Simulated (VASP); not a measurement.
# La2TaO2 (P6/mmm) in VASP: single point with PBE

Aim: the single point of La2TaO2 with PBE.

All numbers are computed with VASP 6.6.1; they aren't measurements. Logs are shortened: lines on timing, memory, paths and dates and some standing lists are left out, and cuts for length are marked.

### Step 1. The cell of the first run

Symmetry: P6/mmm, No. 191, hexagonal system. The conventional cell has a = 3.669 Å, b = 3.669 Å, c = 8.742 Å, α = 90.00°, β = 90.00°, γ = 120.00°. Within 3.3 Å of La (site symmetry 6mm) lie 1 Ta at 2.53 Å and 6 O at 2.80 Å. Ta (site symmetry 6/mmm) has 2 La at 2.53 Å within 3.3 Å. Within 2.9 Å of O (site symmetry -6m2) lie 3 O at 2.12 Å and 6 La at 2.80 Å.

The cell was generated, and may not be a known phase.

### Step 2. Single point, PBE

File INCAR:

```
ALGO     = Normal         # electronic algorithm
EDIFF    = 1E-6           # SCF threshold, eV
ENCUT    = 600            # plane-wave cutoff, eV
GGA      = PE             # functional
GGA_COMPAT= F            
ISIF     = 2              # what is computed and relaxed
ISMEAR   = 0              # smearing method
LASPH    = T              # aspherical terms in the spheres
LCHARG   = F              # write CHGCAR
LMAXMIX  = 6              # l up to which the mixer works
LREAL    = F              # projectors in reciprocal space
LWAVE    = F              # write WAVECAR
NBANDS   = 30             # bands
NELM     = 200            # most SCF steps
PREC     = Accurate       # precision mode
SIGMA    = 0.1            # smearing width, eV
```

File KPOINTS:

```
k-points
0
Gamma
  6 6 2
```

File POSCAR:

```
La2TaO2
1.0
    3.6689314600      0.0000000000      0.0000000000
   -1.8344657300      3.1773878500      0.0000000000
    0.0000000000      0.0000000000      8.7418344100
La Ta O
2 1 2
Direct
    0.0000000000      0.0000000000      0.2101468400
    0.0000000000      0.0000000000      0.7898531600
    0.0000000000      0.0000000000      0.5000000000
    0.3333333300      0.6666666700      0.0000000000
    0.6666666700      0.3333333300      0.0000000000
```

Potentials or basis: VASP PAW PBE potentials, release 64 (La, Ta_pv, O).

Started as:

```bash
$ cat potpaw_PBE.64/La/POTCAR potpaw_PBE.64/Ta_pv/POTCAR potpaw_PBE.64/O/POTCAR > POTCAR
$ mpirun -np 1 vasp_std > vasp.out
```

OUTCAR:

```text
EDIFF = 1E-6
   ENCUT = 600
   GGA = PE
   ISIF = 2
   ISMEAR = 0
   LASPH = T
   LREAL = F
   NELM = 200
   PREC = Accurate

 ion  position               nearest neighbor table
   1  0.000  0.000  0.210-   3 2.53   4 2.80   5 2.80   5 2.80   4 2.80   5 2.80   4 2.80   2 3.67

   2  0.000  0.000  0.790-   3 2.53   4 2.80   5 2.80   5 2.80   4 2.80   5 2.80   4 2.80   1 3.67

   3  0.000  0.000  0.500-   1 2.53   2 2.53
   4  0.333  0.667  0.000-   1 2.80   2 2.80   1 2.80   2 2.80   1 2.80   2 2.80
   5  0.667  0.333  0.000-   1 2.80   2 2.80   1 2.80   2 2.80   1 2.80   2 2.80

  LATTYP: Found a hexagonal cell.
 ALAT       =     3.6689314600
 C/A-ratio  =     2.3826649544

  Lattice vectors:

 A1 = (   3.6689314600,   0.0000000000,   0.0000000000)
 A2 = (  -1.8344657300,   3.1773878500,   0.0000000000)
 A3 = (   0.0000000000,   0.0000000000,   8.7418344100)

Analysis of symmetry for initial positions (statically):
=====================================================================
 Subroutine PRICEL returns:
 Original cell was already a primitive cell.

 Routine SETGRP: Setting up the symmetry group for a
 hexagonal supercell.

 Subroutine GETGRP returns: Found 24 space group operations
 (whereof 24 operations were pure point group operations)
 out of a pool of 24 trial point group operations.

The static configuration has the point symmetry D_6h.

Analysis of symmetry for dynamics (positions and initial velocities):
=====================================================================
 Subroutine PRICEL returns:
 Original cell was already a primitive cell.

 Routine SETGRP: Setting up the symmetry group for a
 hexagonal supercell.

 Subroutine GETGRP returns: Found 24 space group operations
 (whereof 24 operations were pure point group operations)
 out of a pool of 24 trial point group operations.

The dynamic configuration has the point symmetry D_6h.

 Subroutine INISYM returns: Found 24 space group operations
 (whereof 24 operations are pure point group operations),
 and found     1 'primitive' translations

----------------------------------------------------------------------------------------

                                     Primitive cell

  volume of cell :     101.9090

  direct lattice vectors                    reciprocal lattice vectors
     3.668931460  0.000000000  0.000000000     0.272558921  0.157361966  0.000000000
    -1.834465730  3.177387850  0.000000000     0.000000000  0.314723933  0.000000000
     0.000000000  0.000000000  8.741834410     0.000000000  0.000000000  0.114392467

  length of vectors
     3.668931460  3.668931461  8.741834410     0.314723933  0.314723933  0.114392467

  position of ions in fractional coordinates (direct lattice)
     0.000000000  0.000000000  0.210146840
     0.000000000  0.000000000  0.789853160
     0.000000000  0.000000000  0.500000000
     0.333333330  0.666666670  0.000000000
     0.666666670  0.333333330  0.000000000

  ion indices of the primitive-cell ions
   primitive index   ion index
                 1           1
                 2           2
                 3           3
                 4           4
                 5           5

----------------------------------------------------------------------------------------

 KPOINTS: k-points

Automatic generation of k-mesh.
 Grid dimensions read from file:
 generate k-points for:    6    6    2

 Generating k-lattice:

  Cartesian coordinates                     Fractional coordinates (reciprocal lattice)
     0.045426487  0.026226994  0.000000000     0.166666667  0.000000000  0.000000000
     0.000000000  0.052453989  0.000000000     0.000000000  0.166666667  0.000000000
     0.000000000  0.000000000  0.057196233     0.000000000  0.000000000  0.500000000

  Length of vectors
     0.052453989  0.052453989  0.057196233

  Shift w.r.t. Gamma in fractional coordinates (k-lattice)
     0.000000000  0.000000000  0.000000000

 Subroutine IBZKPT returns following result:
 ===========================================

 Found     14 irreducible k-points:

 Following reciprocal coordinates:
            Coordinates               Weight
  0.000000  0.000000  0.000000      1.000000
  0.166667  0.000000  0.000000      6.000000
  0.333333  0.000000  0.000000      6.000000
  0.500000  0.000000  0.000000      3.000000
  0.166667  0.166667  0.000000      6.000000
  0.333333  0.166667  0.000000     12.000000
  0.333333  0.333333  0.000000      2.000000
  0.000000  0.000000  0.500000      1.000000
  0.166667  0.000000  0.500000      6.000000
  0.333333  0.000000  0.500000      6.000000
  0.500000  0.000000  0.500000      3.000000
  0.166667  0.166667  0.500000      6.000000
  0.333333  0.166667  0.500000     12.000000
  0.333333  0.333333  0.500000      2.000000
   k-points           NKPTS =     14   k-points in BZ     NKDIM =     14   number of bands    NBANDS=     30
   number of dos      NEDOS =    301   number of ions     NIONS =      5
   total plane-waves  NPLWV =  63000
   dimension x,y,z NGX =    30 NGY =   30 NGZ =   70
   dimension x,y,z NGXF=    60 NGYF=   60 NGZF=  140
   ions per type =               2   1   2
   NGX,Y,Z   is equivalent  to a cutoff of  13.59, 13.59, 13.31 a.u.
   NGXF,Y,Z  is equivalent  to a cutoff of  27.19, 27.19, 26.62 a.u.
 SYSTEM =  unknown system
   PREC   = accura    normal or accurate (medium, high low for compatibility)
   ISTART =      0    job   : 0-new  1-cont  2-samecut
   ICHARG =      2    charge: 1-file 2-atom 10-const
   ISPIN  =      1    spin polarized calculation?
   LNONCOLLINEAR =      F non collinear calculations
   LSORBIT =      F    spin-orbit coupling
   LASPH  =      T    aspherical Exc in radial PAW
   ENCUT  =  600.0 eV  44.10 Ry    6.64 a.u.   7.33  7.33 17.46*2*pi/ulx,y,z
   NELM   =    200;   NELMIN=  2; NELMDL= -5     # of ELM steps
   EDIFF  = 0.1E-05   stopping-criterion for ELM
   LREAL  =      F    real-space projection
   EDIFFG = 0.1E-04   stopping-criterion for IOM
   NSW    =      0    number of steps for IOM
   IBRION =     -1    ionic relax: 0-MD 1-quasi-New 2-CG
   NFREE  =      0    steps in history (QN), initial steepest desc. (CG)
   ISIF   =      2    stress and relaxation
   ISYM   =      2    0-nonsym 1-usesym 2-fastsym
   POTIM  = 0.5000    time-step for ionic-motion
   TEBEG  =    0.0;   TEEND  =   0.0 temperature during run
   PSTRESS=    0.0 pullay stress
   NELECT =      45.0000    total number of electrons
   NUPDOWN=      -1.0000    fix difference up-down
   EMIN   =  10.00;   EMAX   =-10.00  energy-range for DOS
   EFERMI =   0.00;   METHOD = LEGACY
   ISMEAR =     0;   SIGMA  =   0.10  broadening in eV -4-tet -1-fermi 0-gaus
   EFERMI_NEDOS =   21; number of points for ismear=-14 and -15
   IALGO  =     38    algorithm
   IMIX   =      4    mixing-type and parameters
     AMIX     =   0.40;   BMIX     =  1.00
     AMIX_MAG =   1.60;   BMIX_MAG =  1.00
  volume/ion in A,a.u.               =      20.38       137.54
  Fermi-wavevector in a.u.,A,eV,Ry     =   1.246641  2.355811 21.145014  1.554115
  Thomas-Fermi vector in A             =   2.380810
   LORBIT       =      0    0 simple, 1 ext, 2 COOP (PROOUT), +10 PAW based schemes
   GGA     = PE    functional components
   LHFCALC =     F    Hartree Fock is set to
   AEXX    =    0.0000 exact exchange contribution
   IVDW    =     0    specifies the selected vdW correction
   LEPSILON=     F    determine dielectric tensor
   LRPA    =     F    only Hartree local field effects (RPA)
 non-spin polarized calculation
 Gauss-broadening in eV      SIGMA  =   0.10
  energy-cutoff  :      600.00
  volume of cell :      101.91
 maximum number of plane-waves:      3442
 NGX is ok and might be reduce to    30

 number of electron      44.9999995 magnetization

 Free energy of the ion-electron system (eV)
  ---------------------------------------------------
  ext. energy  EPLUGINS =         0.00000000
  ---------------------------------------------------
  free energy    TOTEN  =       -31.83704258 eV

  energy without entropy =      -31.79523686  energy(sigma->0) =      -31.81613972

 E-fermi :   7.0348     XC(G=0): -10.5777

 val. band max:        7.0178692621   @ k =   0.3333   0.0000   0.5000
 cond. band min:       7.0515594719   @ k =   0.1667   0.1667   0.0000
 fundamental gap:      0.0336902099
 Fermi energy:         7.0347939029

 k-point     1 :       0.0000    0.0000    0.0000
  band No.  band energies     occupation
      1     -27.8131      2.00000
      2     -27.2432      2.00000
      3     -27.2432      2.00000
      4     -25.3262      2.00000
      5     -24.9818      2.00000
      6     -12.7611      2.00000
[... 22 lines left out ...]
     29       9.2205      0.00000
     30       9.2631      0.00000

 k-point     2 :       0.1667    0.0000    0.0000
  band No.  band energies     occupation
      1     -27.8070      2.00000
      2     -27.2636      2.00000
      3     -27.2484      2.00000
      4     -25.2815      2.00000
      5     -24.9436      2.00000
      6     -12.5940      2.00000
[... 22 lines left out ...]
     29       9.1445      0.00000
     30       9.4390      0.00000

 k-point     3 :       0.3333    0.0000    0.0000
  band No.  band energies     occupation
      1     -27.7950      2.00000
      2     -27.3041      2.00000
      3     -27.2587      2.00000
      4     -25.1900      2.00000
      5     -24.8652      2.00000
      6     -12.1690      2.00000
[... 22 lines left out ...]
     29       9.4333      0.00000
     30       9.5994      0.00000

 k-point     4 :       0.5000    0.0000    0.0000
  band No.  band energies     occupation
      1     -27.7890      2.00000
      2     -27.3242      2.00000
      3     -27.2638      2.00000
      4     -25.1432      2.00000
      5     -24.8249      2.00000
      6     -11.8480      2.00000
[... 22 lines left out ...]
     29       9.6669      0.00000
     30       9.7427      0.00000

 k-point     5 :       0.1667    0.1667    0.0000
  band No.  band energies     occupation
      1     -27.7980      2.00000
      2     -27.2903      2.00000
      3     -27.2599      2.00000
      4     -25.2132      2.00000
      5     -24.8851      2.00000
      6     -12.2882      2.00000
[... 22 lines left out ...]
     29       9.1692      0.00000
     30       9.6561      0.00000
[... 196 lines left out ...]
     29       9.6166      0.00000
     30       9.6978      0.00000

 k-point    12 :       0.1667    0.1667    0.5000
  band No.  band energies     occupation
      1     -27.7995      2.00000
      2     -27.2903      2.00000
      3     -27.2599      2.00000
      4     -25.1681      2.00000
      5     -24.9308      2.00000
      6     -12.2492      2.00000
[... 22 lines left out ...]
     29       9.4636      0.00000
     30       9.6144      0.00000

 k-point    13 :       0.3333    0.1667    0.5000
  band No.  band energies     occupation
      1     -27.7903      2.00000
      2     -27.3141      2.00000
      3     -27.2741      2.00000
      4     -25.1032      2.00000
      5     -24.8658      2.00000
      6     -11.7943      2.00000
[... 22 lines left out ...]
     29       9.5658      0.00000
     30       9.6088      0.00000

 k-point    14 :       0.3333    0.3333    0.5000
  band No.  band energies     occupation
      1     -27.7873      2.00000
      2     -27.3005      2.00000
      3     -27.3005      2.00000
      4     -25.0814      2.00000
      5     -24.8439      2.00000
      6     -11.1715      2.00000
[... 22 lines left out ...]
     29       9.5856      0.00000
     30       9.5857      0.00000

------------------------ aborting loop because EDIFF is reached ----------------------------------------

  FORCE on cell =-STRESS in cart. coord.  units (eV):
  Direction    XX          YY          ZZ          XY          YZ          ZX
  --------------------------------------------------------------------------------------
  -------------------------------------------------------------------------------------
  Total       -0.6121274     -0.6121274      0.1484584      0.0000000      0.0000000      0.0000000
  in kB       -9.6236539     -9.6236539      2.3340105      0.0000000      0.0000000      0.0000000
  external PRESSURE =      -5.6377658 kB  Pullay stress =       0.0000000 kB

 VOLUME and BASIS-vectors are now :
 -----------------------------------------------------------------------------
  energy-cutoff  :      600.00
  volume of cell :      101.91
      direct lattice vectors                 reciprocal lattice vectors
     3.668931460  0.000000000  0.000000000     0.272558921  0.157361966  0.000000000
    -1.834465730  3.177387850  0.000000000     0.000000000  0.314723933  0.000000000
     0.000000000  0.000000000  8.741834410     0.000000000  0.000000000  0.114392467

 POSITION                                       TOTAL-FORCE (eV/Angst)
 -----------------------------------------------------------------------------------
      0.00000      0.00000      1.83707         0.000000     -0.000000     -5.002348
      0.00000      0.00000      6.90477         0.000000      0.000000      5.002348
      0.00000      0.00000      4.37092         0.000000      0.000000      0.000000
     -0.00000      2.11826      0.00000        -0.000000      0.000000      0.000000
      1.83447      1.05913      0.00000         0.000000      0.000000      0.000000
 -----------------------------------------------------------------------------------
    total drift:                               -0.000000      0.000000     -0.000000

  FREE ENERGIE OF THE ION-ELECTRON SYSTEM (eV)
  ---------------------------------------------------
  free  energy   TOTEN  =       -31.8370425816 eV

  energy  without entropy=      -31.7952368621  energy(sigma->0) =      -31.81613972
```

Run time: 2.7 min. Hardware: 1 thread of Intel Xeon (Emerald Rapids), shared host; peak memory 0.28 GiB.

What came out:

```yaml
Free_energy: -31.8370 eV
Pressure: -0.6 GPa
Largest_force: 5.002 eV/Å
Band_gap_on_the_k_mesh: zero (an odd number of electrons rules out a gap without spin polarisation)
```

Forces on the atoms (eV/Å):
```
La   0.000  0.000 -5.002
La   0.000  0.000  5.002
Ta   0.000  0.000  0.000
O    0.000  0.000  0.000
O    0.000  0.000  0.000
```

Levels at points of the mesh, in eV from the Fermi level:
```
           k point  band 20  band 21  band 22  band 23  band 24  band 25
(0.00, 0.00, 0.00)    -1.26    -1.26     0.12     0.22     0.22     0.59
(0.50, 0.00, 0.00)    -1.11    -0.22    -0.17    -0.15     0.29     0.88
(0.00, 0.00, 0.50)    -1.37    -0.96    -0.55     0.41     0.41     0.55
(0.50, 0.00, 0.50)    -0.69    -0.22    -0.17    -0.10     0.03     0.29
```

Caveat: spin-orbit coupling is left out, which moves the levels of the heavy elements; forces of over 1 eV/Å act on the atoms, so gaps and moduli don't describe the material at rest.

The gap in the log of VASP goes by the Fermi energy; the results here count the filled bands.